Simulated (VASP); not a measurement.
Write the native input for VASP 6.6.1 that does the following.

```
Task                   : single point
Functional             : PBE
Potentials or basis    : VASP PAW PBE potentials, release 64 (O, C, H)
Cutoff                 : 520 eV
k mesh                 : 1 × 1 × 1
Occupations            : fermi-dirac, width 0.02 eV
Spin                   : no spin polarisation
Dipole correction      : no
Further INCAR settings : LREAL = Auto; ALGO = Normal; EDIFF = 1e-06; NBANDS = 70
```

The structure of H2CO lies in POSCAR:

```
H2CO
1.0
    8.1271360000      0.0000000000      0.0000000000
    0.0000000000      8.1271360000      0.0000000000
    0.0000000000      0.0000000000      8.1271360000
O C H
8 8 16
Direct
    0.1105801601      0.2427423388      0.4159891012
    0.1244965016      0.3538761994     -0.0362735409
    0.8234758222     -0.2753245424      0.1530551476
    0.3199897233      0.8969826517      0.2579752572
   -0.0949781079      0.6180405988      0.6856905065
    0.4024541979      0.7189002374      1.0240384805
    0.9566592709      0.0461048025      0.7052176806
    0.5470561831      0.1702690837      0.1205590752
   -0.0169555425      0.3184393617      0.3974708926
    0.2288752151      0.2995028015     -0.1132625318
    0.7341454603     -0.3134683608      0.2618757703
    0.2778469562      0.8510255027      0.3997349128
   -0.0792284022      0.7006527269      0.8069386313
    0.3547990338      0.8289266969      0.9374397082
    0.9156485138      0.0711812870      0.8619518610
    0.5451982100      0.3108475113      0.1863017919
   -0.0677975612      0.3733172424      0.5108687735
   -0.0876077378      0.3320357873      0.2599439704
    0.2278047273      0.2904344163     -0.2419425490
    0.3157692944      0.2138022546     -0.0454649707
    0.7089090179     -0.4430342989      0.2871860395
    0.6761668563     -0.2305855347      0.3485114559
    0.3292426754      0.7340224158      0.4268170239
    0.1493022880      0.8556888921      0.4728479996
   -0.1720286212      0.6650067133      0.9121786568
    0.0219388478      0.7801641316      0.8052898340
    0.2011532722      0.8335285641      0.9317673532
    0.4159891012      0.9290603726      0.8755359822
    0.9560932658      0.0001968713      0.9585295484
    0.8660246365      0.1957147020      0.9120186988
    0.6571687738      0.3700688656      0.2487715230
    0.4528409516      0.3764179657      0.2429392101
```

These files were run (other wordings do the same):

INCAR

```
PREC = Accurate ; ENCUT = 520
EDIFF = 1E-6 ; ISMEAR = -1
SIGMA = 0.02 ; LREAL = Auto
LASPH = T ; NELM = 80
ALGO = Normal ; ISIF = 2
LWAVE = F ; LCHARG = T
GGA = PE ; LELF = T
LVHAR = T ; NBANDS = 70
```

KPOINTS

```
regular mesh
0
Gamma
  1 1 1
```

Potentials or basis: VASP PAW PBE potentials, release 64 (O, C, H).

Launch:

```console
$ cat potpaw_PBE.64/O/POTCAR potpaw_PBE.64/C/POTCAR potpaw_PBE.64/H/POTCAR > POTCAR
$ mpirun -np 1 vasp_gam > vasp.out
```

Results of the run:

```yaml
Pressure: 1.1 GPa
Largest_force: 8.265 eV/Å
Band_gap_on_the_k_mesh: 1.99 eV
```

Caveat: the k points lie up to 0.77 Å⁻¹ apart.

Wall time 61 s on 1 thread of Intel(R) Xeon(R) Platinum 8488C (Sapphire Rapids), with other jobs on the host, peak memory 0.47 GiB.
